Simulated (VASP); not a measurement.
# TiB2 (AlB2 type) (P6/mmm) in VASP: notebook

TiB2 (AlB2 type) is run at these levels: LDA; tasks: single point.

All numbers are computed with VASP 6.6.1; they aren't measurements. Logs are shortened: lines on timing, memory, paths and dates and some standing lists are left out, and cuts for length are marked.

**1. The cell of the first run**

It takes space group P6/mmm (No. 191, hexagonal). Conventional cell: a = 2.593 Å, b = 2.593 Å, c = 2.612 Å, α = 90.00°, β = 90.00°, γ = 120.00°. Ti (site symmetry 6/mmm) has 12 B at 1.99 Å and 6 Ti at 2.59 Å within 2.6 Å. B (site symmetry -6m2) has 3 B at 1.50 Å and 6 Ti at 1.99 Å within 2.0 Å.

**2. Single point, LDA**

File INCAR:

```
PREC = Accurate
ENCUT = 520
EDIFF = 1E-6
ISMEAR = -1
SIGMA = 0.1
LREAL = False
LASPH = True
NELM = 80
ALGO = Normal
ISIF = 2
LWAVE = False
LCHARG = False
NBANDS = 16
```

File KPOINTS:

```
regular mesh
0
Gamma
  11 11 9
```

File POSCAR:

```
TiB2
1.0
    2.5929954203      0.0000000000      0.0000000000
   -1.2964977101      2.2455999059      0.0000000000
    0.0000000000      0.0000000000      2.6117705724
Ti B
1 2
Direct
    0.0000000000      0.0000000000      0.0000000000
    0.3333333333      0.6666666667      0.5000000000
    0.6666666667      0.3333333333      0.5000000000
```

Potentials or basis: VASP PAW LDA potentials, release 64 (Ti_sv, B).

Started as:

```console
$ cat potpaw_LDA.64/Ti_sv/POTCAR potpaw_LDA.64/B/POTCAR > POTCAR
$ mpirun -np 1 vasp_std > vasp.out
```

OUTCAR:

```text
PREC = Accurate
   ENCUT = 520
   EDIFF = 1E-6
   ISMEAR = -1
   LREAL = False
   LASPH = True
   NELM = 80
   ISIF = 2

 ion  position               nearest neighbor table
   1  0.000  0.000  0.000-   2 1.99   3 1.99   2 1.99   3 1.99   2 1.99   2 1.99   3 1.99   3 1.99
                             3 1.99   3 1.99   2 1.99   2 1.99
   2  0.333  0.667  0.500-   3 1.50   3 1.50   3 1.50   1 1.99   1 1.99   1 1.99   1 1.99   1 1.99
                             1 1.99
   3  0.667  0.333  0.500-   2 1.50   2 1.50   2 1.50   1 1.99   1 1.99   1 1.99   1 1.99   1 1.99
                             1 1.99

  LATTYP: Found a hexagonal cell.
 ALAT       =     2.5929954203
 C/A-ratio  =     1.0072407193

  Lattice vectors:

 A1 = (   2.5929954203,   0.0000000000,   0.0000000000)
 A2 = (  -1.2964977101,   2.2455999059,   0.0000000000)
 A3 = (   0.0000000000,   0.0000000000,   2.6117705724)

Analysis of symmetry for initial positions (statically):
=====================================================================
 Subroutine PRICEL returns:
 Original cell was already a primitive cell.

 Routine SETGRP: Setting up the symmetry group for a
 hexagonal supercell.

 Subroutine GETGRP returns: Found 24 space group operations
 (whereof 24 operations were pure point group operations)
 out of a pool of 24 trial point group operations.

The static configuration has the point symmetry D_6h.

Analysis of symmetry for dynamics (positions and initial velocities):
=====================================================================
 Subroutine PRICEL returns:
 Original cell was already a primitive cell.

 Routine SETGRP: Setting up the symmetry group for a
 hexagonal supercell.

 Subroutine GETGRP returns: Found 24 space group operations
 (whereof 24 operations were pure point group operations)
 out of a pool of 24 trial point group operations.

The dynamic configuration has the point symmetry D_6h.

 Subroutine INISYM returns: Found 24 space group operations
 (whereof 24 operations are pure point group operations),
 and found     1 'primitive' translations

----------------------------------------------------------------------------------------

                                     Primitive cell

  volume of cell :      15.2079

  direct lattice vectors                    reciprocal lattice vectors
     2.592995420  0.000000000  0.000000000     0.385654364  0.222657651  0.000000000
    -1.296497710  2.245599906  0.000000000     0.000000000  0.445315302  0.000000000
     0.000000000  0.000000000  2.611770572     0.000000000  0.000000000  0.382882023

  length of vectors
     2.592995420  2.592995420  2.611770572     0.445315302  0.445315302  0.382882023

  position of ions in fractional coordinates (direct lattice)
     0.000000000  0.000000000  0.000000000
     0.333333333  0.666666667  0.500000000
     0.666666667  0.333333333  0.500000000

  ion indices of the primitive-cell ions
   primitive index   ion index
                 1           1
                 2           2
                 3           3

----------------------------------------------------------------------------------------

 KPOINTS: regular mesh

Automatic generation of k-mesh.
 Grid dimensions read from file:
 generate k-points for:   11   11    9

 Generating k-lattice:

  Cartesian coordinates                     Fractional coordinates (reciprocal lattice)
     0.035059488  0.020241605  0.000000000     0.090909091  0.000000000  0.000000000
     0.000000000  0.040483209  0.000000000     0.000000000  0.090909091  0.000000000
     0.000000000  0.000000000  0.042542447     0.000000000  0.000000000  0.111111111

  Length of vectors
     0.040483209  0.040483209  0.042542447

  Shift w.r.t. Gamma in fractional coordinates (k-lattice)
     0.000000000  0.000000000  0.000000000

 Subroutine IBZKPT returns following result:
 ===========================================

 Found     80 irreducible k-points:

 Following reciprocal coordinates:
            Coordinates               Weight
  0.000000  0.000000  0.000000      1.000000
  0.090909  0.000000  0.000000      6.000000
  0.181818 -0.000000  0.000000      6.000000
  0.272727  0.000000  0.000000      6.000000
  0.363636  0.000000  0.000000      6.000000
  0.454545  0.000000  0.000000      6.000000
[... 16 lines left out ...]
  0.090909  0.090909  0.111111     12.000000
  0.181818  0.090909  0.111111     24.000000
 [... further k-points ...]
   k-points           NKPTS =     80   k-points in BZ     NKDIM =     80   number of bands    NBANDS=     16
   number of dos      NEDOS =    301   number of ions     NIONS =      3
   total plane-waves  NPLWV =   8000
   dimension x,y,z NGX =    20 NGY =   20 NGZ =   20
   dimension x,y,z NGXF=    40 NGYF=   40 NGZF=   40
   ions per type =               1   2
   NGX,Y,Z   is equivalent  to a cutoff of  12.82, 12.82, 12.73 a.u.
   NGXF,Y,Z  is equivalent  to a cutoff of  25.65, 25.65, 25.46 a.u.
 SYSTEM =  unknown system
   PREC   = accura    normal or accurate (medium, high low for compatibility)
   ISTART =      0    job   : 0-new  1-cont  2-samecut
   ICHARG =      2    charge: 1-file 2-atom 10-const
   ISPIN  =      1    spin polarized calculation?
   LNONCOLLINEAR =      F non collinear calculations
   LSORBIT =      F    spin-orbit coupling
   LASPH  =      T    aspherical Exc in radial PAW
   ENCUT  =  520.0 eV  38.22 Ry    6.18 a.u.   4.82  4.82  4.86*2*pi/ulx,y,z
   NELM   =     80;   NELMIN=  2; NELMDL= -5     # of ELM steps
   EDIFF  = 0.1E-05   stopping-criterion for ELM
   LREAL  =      F    real-space projection
   EDIFFG = 0.1E-04   stopping-criterion for IOM
   NSW    =      0    number of steps for IOM
   IBRION =     -1    ionic relax: 0-MD 1-quasi-New 2-CG
   NFREE  =      0    steps in history (QN), initial steepest desc. (CG)
   ISIF   =      2    stress and relaxation
   ISYM   =      2    0-nonsym 1-usesym 2-fastsym
   POTIM  = 0.5000    time-step for ionic-motion
   TEBEG  =    0.0;   TEEND  =   0.0 temperature during run
   PSTRESS=    0.0 pullay stress
   NELECT =      18.0000    total number of electrons
   NUPDOWN=      -1.0000    fix difference up-down
   EMIN   =  10.00;   EMAX   =-10.00  energy-range for DOS
   EFERMI =   0.00;   METHOD = LEGACY
   ISMEAR =    -1;   SIGMA  =   0.10  broadening in eV -4-tet -1-fermi 0-gaus
   EFERMI_NEDOS =   21; number of points for ismear=-14 and -15
   IALGO  =     38    algorithm
   IMIX   =      4    mixing-type and parameters
     AMIX     =   0.40;   BMIX     =  1.00
     AMIX_MAG =   1.60;   BMIX_MAG =  1.00
  volume/ion in A,a.u.               =       5.07        34.21
  Fermi-wavevector in a.u.,A,eV,Ry     =   1.731713  3.272463 40.801564  2.998830
  Thomas-Fermi vector in A             =   2.806027
   LORBIT       =      0    0 simple, 1 ext, 2 COOP (PROOUT), +10 PAW based schemes
   GGA     = CA    functional components
   LHFCALC =     F    Hartree Fock is set to
   AEXX    =    0.0000 exact exchange contribution
   IVDW    =     0    specifies the selected vdW correction
   LEPSILON=     F    determine dielectric tensor
   LRPA    =     F    only Hartree local field effects (RPA)
 non-spin polarized calculation
  energy-cutoff  :      520.00
  volume of cell :       15.21
 maximum number of plane-waves:       424
 NGX is ok and might be reduce to    20
   NGX =  9   NGY =  9   NGZ =  9

 number of electron      17.9999999 magnetization

 Free energy of the ion-electron system (eV)
  ---------------------------------------------------
  ext. energy  EPLUGINS =         0.00000000
  ---------------------------------------------------
  free energy    TOTEN  =       -20.35017273 eV

  energy without entropy =      -20.34229775  energy(sigma->0) =      -20.34623524

 E-fermi :  16.6029     XC(G=0): -15.6743

 val. band max:       16.5723590869   @ k =   0.0000   0.0000   0.3333
 cond. band min:      16.6749111331   @ k =   0.3636   0.1818   0.0000
 fundamental gap:      0.1025520462
 Fermi energy:        16.6029010324

 k-point     1 :       0.0000    0.0000    0.0000
  band No.  band energies     occupation
      1     -38.4199      2.00000
      2     -14.9917      2.00000
      3     -14.2260      2.00000
      4     -14.2260      2.00000
      5       1.4203      2.00000
      6      12.1822      2.00000
[... 8 lines left out ...]
     15      25.1700      0.00000
     16      27.4593      0.00000

 k-point     2 :       0.0909    0.0000    0.0000
  band No.  band energies     occupation
      1     -38.3893      2.00000
      2     -14.9604      2.00000
      3     -14.4093      2.00000
      4     -14.2658      2.00000
      5       1.6674      2.00000
      6      11.7967      2.00000
[... 8 lines left out ...]
     15      26.9688      0.00000
     16      28.2419      0.00000

 k-point     3 :       0.1818   -0.0000    0.0000
  band No.  band energies     occupation
      1     -38.3064      2.00000
      2     -14.8823      2.00000
      3     -14.8755      2.00000
      4     -14.3713      2.00000
      5       2.3354      2.00000
      6      10.8697      2.00000
[... 8 lines left out ...]
     15      28.8867      0.00000
     16      29.6535      0.00000

 k-point     4 :       0.2727    0.0000    0.0000
  band No.  band energies     occupation
      1     -38.1955      2.00000
      2     -15.4668      2.00000
      3     -14.7625      2.00000
      4     -14.5065      2.00000
      5       3.2525      2.00000
      6       9.8008      2.00000
[... 8 lines left out ...]
     15      30.5294      0.00000
     16      32.0452      0.00000
[... 324 lines left out ...]
 k-point    22 :       0.4545    0.0000    0.1111
  band No.  band energies     occupation
      1     -38.0046      2.00000
      2     -16.2321      2.00000
      3     -14.7835      2.00000
      4     -14.6705      2.00000
      5       5.2611      2.00000
      6       7.6235      2.00000
[... 8 lines left out ...]
     15      31.4342      0.00000
     16      32.8795      0.00000

 k-point    23 :       0.0909    0.0909    0.1111
  band No.  band energies     occupation
      1     -38.3083      2.00000
      2     -15.1137      2.00000
      3     -14.6986      2.00000
      4     -14.3290      2.00000
      5       2.4871      2.00000
      6      11.3047      2.00000
[... 8 lines left out ...]
     15      28.5030      0.00000
     16      29.2542      0.00000

 k-point    24 :       0.1818    0.0909    0.1111
  band No.  band energies     occupation
      1     -38.2115      2.00000
      2     -15.2049      2.00000
      3     -14.9979      2.00000
      4     -14.4759      2.00000
      5       3.2551      2.00000
      6      10.2572      2.00000
[... 8 lines left out ...]
     15      30.3098      0.00000
     16      31.1761      0.00000

 [... further k-points ...]

------------------------ aborting loop because EDIFF is reached ----------------------------------------

  FORCE on cell =-STRESS in cart. coord.  units (eV):
  Direction    XX          YY          ZZ          XY          YZ          ZX
  --------------------------------------------------------------------------------------
  -------------------------------------------------------------------------------------
  Total       31.3745602     31.3745602     31.2790082      0.0000000      0.0000000      0.0000000
  in kB     3305.3623336   3305.3623337   3295.2957713      0.0000001      0.0000000      0.0000000
  external PRESSURE =    3302.0068129 kB  Pullay stress =       0.0000000 kB

 VOLUME and BASIS-vectors are now :
 -----------------------------------------------------------------------------
  energy-cutoff  :      520.00
  volume of cell :       15.21
      direct lattice vectors                 reciprocal lattice vectors
     2.592995420  0.000000000  0.000000000     0.385654364  0.222657651  0.000000000
    -1.296497710  2.245599906  0.000000000     0.000000000  0.445315302  0.000000000
     0.000000000  0.000000000  2.611770572     0.000000000  0.000000000  0.382882023

 POSITION                                       TOTAL-FORCE (eV/Angst)
 -----------------------------------------------------------------------------------
      0.00000      0.00000      0.00000         0.000000     -0.000000      0.000000
     -0.00000      1.49707      1.30589        -0.000000      0.000000      0.000000
      1.29650      0.74853      1.30589        -0.000000     -0.000000      0.000000
 -----------------------------------------------------------------------------------
    total drift:                               -0.000000      0.000000      0.000000

  FREE ENERGIE OF THE ION-ELECTRON SYSTEM (eV)
  ---------------------------------------------------
  free  energy   TOTEN  =       -20.3501727330 eV

  energy  without entropy=      -20.3422977523  energy(sigma->0) =      -20.34623524
```

Run time: 16 s. Hardware: 1 thread of Intel Xeon Platinum 8488C (Sapphire Rapids), shared host; peak memory 0.13 GiB.

Results:

| Item | Value |
| --- | --- |
| Free energy | -20.3502 eV |
| Pressure | 330.2 GPa |
| Band gap on the k mesh | zero (band 9 reaches 17.86 eV, above the bottom of band 10 at 15.89 eV) |

Levels at points of the mesh, in eV from the Fermi level:
```tsv
k point	band 5	band 6	band 7	band 8	band 9	band 10	band 11	band 12	band 13	band 14
(0.00, 0.00, 0.00)	-15.18	-4.42	-4.42	-3.60	-0.74	4.01	4.01	7.50	7.50	8.57
```

[end of part 1 of 2]
